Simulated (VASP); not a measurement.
# AlGa3Sb4 (P-43m) in VASP: relaxation of cell and atoms with PBE

Aim: the relaxation of cell and atoms of AlGa3Sb4 with PBE.

Everything below comes from runs of VASP 6.6.1. Logs are shortened: lines on timing, memory, paths and dates and some standing lists are left out, and cuts for length are marked.

## Step 1: The cell of the first run

Symmetry: P-43m, No. 215, cubic system. The conventional cell has a = 6.204 Å, b = 6.204 Å, c = 6.204 Å, α = 90.00°, β = 90.00°, γ = 90.00°. Al (site symmetry -43m) has 4 Sb at 2.69 Å within 3.5 Å. Within 3.5 Å of Ga (site symmetry -42m) lie 4 Sb at 2.69 Å. Within 3.5 Å of Sb (site symmetry 3m) lie 3 Ga at 2.69 Å and 1 Al at 2.69 Å.

## Step 2: Relaxation of cell and atoms, PBE

File INCAR:

```
PREC = Accurate
ENCUT = 600
EDIFF = 1E-7
ISMEAR = 0
SIGMA = 0.01
LREAL = False
LASPH = True
NELM = 100
ALGO = Normal
ISIF = 3
LWAVE = False
LCHARG = False
GGA = PE
IBRION = 2
NSW = 100
EDIFFG = -0.01
```

File KPOINTS:

```
Automatic mesh
0
Gamma
  6 6 6
```

File POSCAR:

```
AlGa3Sb4
1.0
    6.2039830980      0.0000000000      0.0000000000
    0.0000000000      6.2039830980      0.0000000000
    0.0000000000      0.0000000000      6.2039830980
Al Ga Sb
1 3 4
Direct
    0.5000000000      0.5000000000      0.5000000000
    0.5000000000      0.0000000000      0.0000000000
    0.0000000000      0.5000000000      0.0000000000
    0.0000000000      0.0000000000      0.5000000000
    0.7501205654      0.7501205654      0.2498794346
    0.7501205654      0.2498794346      0.7501205654
    0.2498794346      0.7501205654      0.7501205654
    0.2498794346      0.2498794346      0.2498794346
```

Potentials or basis: VASP PAW PBE potentials, release 64 (Al, Ga_d, Sb).

Launch:

```
cat potpaw_PBE.64/Al/POTCAR potpaw_PBE.64/Ga_d/POTCAR potpaw_PBE.64/Sb/POTCAR > POTCAR
mpirun -np 1 vasp_std > vasp.out
```

OUTCAR:

```text
PREC = Accurate
   ENCUT = 600
   EDIFF = 1E-7
   ISMEAR = 0
   LREAL = False
   LASPH = True
   NELM = 100
   ISIF = 3
   GGA = PE
   IBRION = 2
   NSW = 100
   EDIFFG = -0.01

 ion  position               nearest neighbor table
   1  0.500  0.500  0.500-   5 2.69   6 2.69   7 2.69   8 2.69
   2  0.500  0.000  0.000-   5 2.69   6 2.69   7 2.69   8 2.69
   3  0.000  0.500  0.000-   5 2.69   6 2.69   7 2.69   8 2.69
   4  0.000  0.000  0.500-   5 2.69   6 2.69   7 2.69   8 2.69
   5  0.750  0.750  0.250-   2 2.69   3 2.69   4 2.69   1 2.69
   6  0.750  0.250  0.750-   2 2.69   3 2.69   4 2.69   1 2.69
   7  0.250  0.750  0.750-   2 2.69   3 2.69   4 2.69   1 2.69
   8  0.250  0.250  0.250-   2 2.69   3 2.69   4 2.69   1 2.69

  LATTYP: Found a simple cubic cell.
 ALAT       =     6.2039830980

  Lattice vectors:

 A1 = (   6.2039830980,   0.0000000000,   0.0000000000)
 A2 = (   0.0000000000,   6.2039830980,   0.0000000000)
 A3 = (   0.0000000000,   0.0000000000,   6.2039830980)

Analysis of symmetry for initial positions (statically):
=====================================================================
 Subroutine PRICEL returns:
 Original cell was already a primitive cell.

 Routine SETGRP: Setting up the symmetry group for a
 simple cubic supercell.

 Subroutine GETGRP returns: Found 24 space group operations
 (whereof 24 operations were pure point group operations)
 out of a pool of 48 trial point group operations.

The static configuration has the point symmetry T_d .

Analysis of symmetry for dynamics (positions and initial velocities):
=====================================================================
 Subroutine PRICEL returns:
 Original cell was already a primitive cell.

 Routine SETGRP: Setting up the symmetry group for a
 simple cubic supercell.

 Subroutine GETGRP returns: Found 24 space group operations
 (whereof 24 operations were pure point group operations)
 out of a pool of 48 trial point group operations.

The dynamic configuration has the point symmetry T_d .

 Subroutine INISYM returns: Found 24 space group operations
 (whereof 24 operations are pure point group operations),
 and found     1 'primitive' translations

----------------------------------------------------------------------------------------

                                     Primitive cell

  volume of cell :     238.7876

  direct lattice vectors                    reciprocal lattice vectors
     6.203983098  0.000000000  0.000000000     0.161186771  0.000000000  0.000000000
     0.000000000  6.203983098  0.000000000     0.000000000  0.161186771  0.000000000
     0.000000000  0.000000000  6.203983098     0.000000000  0.000000000  0.161186771

  length of vectors
     6.203983098  6.203983098  6.203983098     0.161186771  0.161186771  0.161186771

  position of ions in fractional coordinates (direct lattice)
     0.500000000  0.500000000  0.500000000
     0.500000000  0.000000000  0.000000000
     0.000000000  0.500000000  0.000000000
     0.000000000  0.000000000  0.500000000
     0.750120565  0.750120565  0.249879435
     0.750120565  0.249879435  0.750120565
     0.249879435  0.750120565  0.750120565
     0.249879435  0.249879435  0.249879435

  ion indices of the primitive-cell ions
   primitive index   ion index
                 1           1
                 2           2
                 3           3
                 4           4
                 5           5
                 6           6
                 7           7
                 8           8

----------------------------------------------------------------------------------------

 KPOINTS: Automatic mesh

Automatic generation of k-mesh.
 Grid dimensions read from file:
 generate k-points for:    6    6    6

 Generating k-lattice:

  Cartesian coordinates                     Fractional coordinates (reciprocal lattice)
     0.026864462  0.000000000  0.000000000     0.166666667  0.000000000  0.000000000
     0.000000000  0.026864462  0.000000000     0.000000000  0.166666667  0.000000000
     0.000000000  0.000000000  0.026864462     0.000000000  0.000000000  0.166666667

  Length of vectors
     0.026864462  0.026864462  0.026864462

  Shift w.r.t. Gamma in fractional coordinates (k-lattice)
     0.000000000  0.000000000  0.000000000

 Subroutine IBZKPT returns following result:
 ===========================================

 Found     20 irreducible k-points:

 Following reciprocal coordinates:
            Coordinates               Weight
  0.000000  0.000000  0.000000      1.000000
  0.166667  0.000000  0.000000      6.000000
  0.333333  0.000000  0.000000      6.000000
  0.500000  0.000000  0.000000      3.000000
  0.166667  0.166667  0.000000     12.000000
  0.333333  0.166667  0.000000     24.000000
[... 12 lines left out ...]
  0.500000  0.500000  0.333333      6.000000
  0.500000  0.500000  0.500000      1.000000
   k-points           NKPTS =     20   k-points in BZ     NKDIM =     20   number of bands    NBANDS=     37
   number of dos      NEDOS =    301   number of ions     NIONS =      8
   total plane-waves  NPLWV = 125000
   dimension x,y,z NGX =    50 NGY =   50 NGZ =   50
   dimension x,y,z NGXF=   100 NGYF=  100 NGZF=  100
   ions per type =               1   3   4
   NGX,Y,Z   is equivalent  to a cutoff of  13.40, 13.40, 13.40 a.u.
   NGXF,Y,Z  is equivalent  to a cutoff of  26.80, 26.80, 26.80 a.u.
 SYSTEM =  unknown system
   PREC   = accura    normal or accurate (medium, high low for compatibility)
   ISTART =      0    job   : 0-new  1-cont  2-samecut
   ICHARG =      2    charge: 1-file 2-atom 10-const
   ISPIN  =      1    spin polarized calculation?
   LNONCOLLINEAR =      F non collinear calculations
   LSORBIT =      F    spin-orbit coupling
   LASPH  =      T    aspherical Exc in radial PAW
   ENCUT  =  600.0 eV  44.10 Ry    6.64 a.u.  12.39 12.39 12.39*2*pi/ulx,y,z
   NELM   =    100;   NELMIN=  2; NELMDL= -5     # of ELM steps
   EDIFF  = 0.1E-06   stopping-criterion for ELM
   LREAL  =      F    real-space projection
   EDIFFG = -.1E-01   stopping-criterion for IOM
   NSW    =    100    number of steps for IOM
   IBRION =      2    ionic relax: 0-MD 1-quasi-New 2-CG
   NFREE  =      1    steps in history (QN), initial steepest desc. (CG)
   ISIF   =      3    stress and relaxation
   ISYM   =      2    0-nonsym 1-usesym 2-fastsym
   POTIM  = 0.5000    time-step for ionic-motion
   TEBEG  =    0.0;   TEEND  =   0.0 temperature during run
   PSTRESS=    0.0 pullay stress
   NELECT =      62.0000    total number of electrons
   NUPDOWN=      -1.0000    fix difference up-down
   EMIN   =  10.00;   EMAX   =-10.00  energy-range for DOS
   EFERMI =   0.00;   METHOD = LEGACY
   ISMEAR =     0;   SIGMA  =   0.01  broadening in eV -4-tet -1-fermi 0-gaus
   EFERMI_NEDOS =   21; number of points for ismear=-14 and -15
   IALGO  =     38    algorithm
   IMIX   =      4    mixing-type and parameters
     AMIX     =   0.40;   BMIX     =  1.00
     AMIX_MAG =   1.60;   BMIX_MAG =  1.00
  volume/ion in A,a.u.               =      29.85       201.43
  Fermi-wavevector in a.u.,A,eV,Ry     =   1.044403  1.973636 14.840931  1.090778
  Thomas-Fermi vector in A             =   2.179154
   LORBIT       =      0    0 simple, 1 ext, 2 COOP (PROOUT), +10 PAW based schemes
   GGA     = PE    functional components
   LHFCALC =     F    Hartree Fock is set to
   AEXX    =    0.0000 exact exchange contribution
   IVDW    =     0    specifies the selected vdW correction
   LEPSILON=     F    determine dielectric tensor
   LRPA    =     F    only Hartree local field effects (RPA)
 conjugate gradient relaxation of ions
 non-spin polarized calculation
 Gauss-broadening in eV      SIGMA  =   0.01
  energy-cutoff  :      600.00
  volume of cell :      238.79
 maximum number of plane-waves:      8025
 NGX is ok and might be reduce to    50

--------------------------------------- Ionic step        1  -------------------------------------------

 number of electron      61.9999968 magnetization

 Free energy of the ion-electron system (eV)
  ---------------------------------------------------
  ext. energy  EPLUGINS =         0.00000000
  ---------------------------------------------------
  free energy    TOTEN  =       -30.30914337 eV

  energy without entropy =      -30.30914337  energy(sigma->0) =      -30.30914337

------------------------ aborting loop because EDIFF is reached ----------------------------------------

  FORCE on cell =-STRESS in cart. coord.  units (eV):
  Direction    XX          YY          ZZ          XY          YZ          ZX
  --------------------------------------------------------------------------------------
  -------------------------------------------------------------------------------------
  Total        0.5482059      0.5482059      0.5482059     -0.0000000     -0.0000000     -0.0000000
  in kB        3.6782602      3.6782602      3.6782602     -0.0000000     -0.0000000     -0.0000000
  external PRESSURE =       3.6782602 kB  Pullay stress =       0.0000000 kB
[... 69 lines left out ...]
  energy  without entropy=      -30.3110790460  energy(sigma->0) =      -30.31108370

--------------------------------------- Ionic step        3  -------------------------------------------

 number of electron      61.9999983 magnetization

 Free energy of the ion-electron system (eV)
  ---------------------------------------------------
  ext. energy  EPLUGINS =         0.00000000
  ---------------------------------------------------
  free energy    TOTEN  =       -30.31124543 eV

  energy without entropy =      -30.31124471  energy(sigma->0) =      -30.31124507

 E-fermi :   4.4047     XC(G=0):  -8.7790

 val. band max:        4.3816133851   @ k =   0.0000   0.0000   0.0000
 cond. band min:       4.4254895650   @ k =   0.0000   0.0000   0.0000
 fundamental gap:      0.0438761799
 Fermi energy:         4.4047010878

 k-point     1 :       0.0000    0.0000    0.0000
  band No.  band energies     occupation
      1     -10.5171      2.00000
      2     -10.5171      2.00000
      3     -10.5171      2.00000
      4     -10.4847      2.00000
      5     -10.4847      2.00000
      6     -10.4847      2.00000
[... 824 lines left out ...]
  FREE ENERGIE OF THE ION-ELECTRON SYSTEM (eV)
  ---------------------------------------------------
  free  energy   TOTEN  =       -30.3112454337 eV

  energy  without entropy=      -30.3112447074  energy(sigma->0) =      -30.31124507

 reached required accuracy - stopping structural energy minimisation
```

Wall time 3.6 min (1 thread of AMD EPYC 9R45 (Zen 5), shared host); peak memory 0.46 GiB.

Results:

```
Free energy                           : -30.3112 eV
Relaxed volume                        : 30.08 Å³/atom
Relaxed cell                          : a = 6.220 Å, b = 6.220 Å, c = 6.220 Å, α = 90.00°, β = 90.00°, γ = 90.00°
Space group after relaxing (to 0.1 Å) : P-43m (No. 215)
Energy gained by relaxing             : 0.3 meV/atom
Ionic steps                           : 3
Pressure after relaxing               : 0.0 GPa
Band gap on the k mesh                : 0.04 eV
```

Forces on the atoms (eV/Å):
```
Al   0.000  0.000  0.000
Ga   0.000  0.000  0.000
Ga   0.000  0.000  0.000
Ga   0.000  0.000  0.000
Sb   0.001  0.001 -0.001
Sb   0.001 -0.001  0.001
Sb  -0.001  0.001  0.001
Sb  -0.001 -0.001 -0.001
```

Step by step:
```csv
step,energy change (eV),largest force (eV/Å),pressure (GPa),volume (Å³)
1,0.0000,0.0081,0.37,238.79
2,-0.0019,0.0008,-0.09,241.16
3,-0.0021,0.0023,0.00,240.65
```

Final structure:
```cif
data_structure
_symmetry_space_group_name_H-M 'P 1'
_symmetry_Int_Tables_number 1
_cell_length_a 6.2201
_cell_length_b 6.2201
_cell_length_c 6.2201
_cell_angle_alpha 90.000
_cell_angle_beta 90.000
_cell_angle_gamma 90.000
_cell_volume 240.65
loop_
_atom_site_label
_atom_site_type_symbol
_atom_site_fract_x
_atom_site_fract_y
_atom_site_fract_z
_atom_site_occupancy
Al1 Al 0.50000 0.50000 0.50000 1
Ga1 Ga 0.50000 0.00000 0.00000 1
Ga2 Ga 0.00000 0.50000 0.00000 1
Ga3 Ga 0.00000 0.00000 0.50000 1
Sb1 Sb 0.75015 0.75015 0.24985 1
Sb2 Sb 0.75015 0.24985 0.75015 1
Sb3 Sb 0.24985 0.75015 0.75015 1
Sb4 Sb 0.24985 0.24985 0.24985 1
```

Caveat: semilocal functionals underestimate gaps, and a narrow one can read as zero; spin-orbit coupling is left out, which moves the levels of the heavy elements. A k mesh can miss the band edges.
